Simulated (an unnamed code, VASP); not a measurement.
# One calculation of Si4O7, two programs

File INCAR:

```
  PREC = Accurate
  ENCUT = 520
  EDIFF = 1E-6
  ISMEAR = 0
  SIGMA = 0.05
  LREAL = False
  LASPH = True
  NELM = 60
  ALGO = Normal
  ISIF = 2
  LWAVE = False
  LCHARG = True
  GGA = PE
  LELF = True
  LVHAR = True
  NBANDS = 40
```

File KPOINTS:

```
regular mesh
0
Gamma
  4 4 4
```

Contents of POSCAR:

```
Si4O7
1.0
    5.0799801732      0.0000000000      0.0000000000
    0.0000000000      5.0799801732      0.0000000000
    0.0000000000      0.0000000000      7.0914769300
Si O
4 7
Direct
    0.2944292339      0.2944292339      0.0000000000
    0.2055707661      0.7944292339      0.2500000000
    0.7055707661      0.7055707661      0.5000000000
    0.7944292339      0.2055707661      0.7500000000
    0.4053663613      0.7409644515      0.4248320116
    0.7590355485      0.9053663613      0.6748320116
    0.5946336387      0.2590355485      0.9248320116
    0.7409644515      0.4053663613      0.5751679884
    0.9119883688      0.6495198555      0.3222015651
    0.2590355485      0.5946336387      0.0751679884
    0.0946336387      0.2409644515      0.8251679884
```

Input for the unnamed code:

```yaml
crystal:
  lattice:
    - [5.0799801732, 0.0, 0.0]
    - [0.0, 5.0799801732, 0.0]
    - [0.0, 0.0, 7.09147693]
  atoms:
    - { symbol: Si, position: [0.2944292339, 0.2944292339, 0.0] }
    - { symbol: Si, position: [0.2055707661, 0.7944292339, 0.25] }
    - { symbol: Si, position: [0.7055707661, 0.7055707661, 0.5] }
    - { symbol: Si, position: [0.7944292339, 0.2055707661, 0.75] }
    - { symbol: O, position: [0.4053663613, 0.7409644515, 0.4248320116] }
    - { symbol: O, position: [0.7590355485, 0.9053663613, 0.6748320116] }
    - { symbol: O, position: [0.5946336387, 0.2590355485, 0.9248320116] }
    - { symbol: O, position: [0.7409644515, 0.4053663613, 0.5751679884] }
    - { symbol: O, position: [0.9119883688, 0.6495198555, 0.3222015651] }
    - { symbol: O, position: [0.2590355485, 0.5946336387, 0.0751679884] }
    - { symbol: O, position: [0.0946336387, 0.2409644515, 0.8251679884] }
basis:
  ecutwfc: 420
kpoints:
  mp_grid: { grid: [4, 4, 4] }
hamiltonian:
  xc: pbe
  pseudopotentials: { kind: paw, paw: { folder: soft_1 } }
scf:
  occupations: { method: gaussian, width: 0.05 }
output:
  forces: true
  stress: true
  eigenvalues: true
  write_density: true
  write_potential: true
  elf: true
  volumetric_format: npy
```

Change from the starting cell: O vacancy; atom 9 moved -0.125 of the way to it and -0.450 Å across, host rigid.

Alike in both runs: task single point; functional PBE; k mesh 4 × 4 × 4; occupations gaussian, width 0.05 eV; no spin polarisation.

|  | VASP | unnamed code |
| --- | --- | --- |
| version | VASP 6.6.1 | unnamed code |
| potentials or method | VASP PAW PBE potentials, release 64 (Si, O) | scalar-relativistic, plane waves, PAW |
| plane-wave cutoff (eV) | 520 | 420 |
| valence electrons in the cell | 58 | 58 |

VASP gave:

```
gap on the k mesh at the Fermi level (eV)                     : 2.43
least direct gap on the mesh (eV)                             : 2.51
pressure (GPa)                                                : -1.3
traceless stress, the component that is largest in VASP (GPa) : -2.13
rms of the force components (eV/Å)                            : 0.864
```

Problem. What did the unnamed code give for the same quantities?

Solution. gap on the k mesh at the Fermi level (eV): 2.44; least direct gap on the mesh (eV): 2.52; pressure (GPa): -1.3; traceless stress, the component that is largest in VASP (GPa): -2.09; rms of the force components (eV/Å): 0.860.

Atom by atom the forces differ by 0.014 eV/Å (rms over components).

Cost of the runs:

|  | unnamed code | VASP |
| --- | --- | --- |
| wall time | 8.4 s | not given |
| run on | 4 threads | 1 core |
| processor | Intel Xeon Platinum 8488C (Sapphire Rapids) | Intel Xeon 8259CL |
| launch command | `dft run input.yaml --threads 4 --pin off --max-ram 8192MiB --backend cpu --events-out ev --progress --plain --runs-dir out` | `mpirun -np 1 vasp_std > vasp.out` |

Each time is that of a single run on a host shared with other jobs, which can slow it. A run may also have computed things that aren't shown. The unnamed code was a development build.
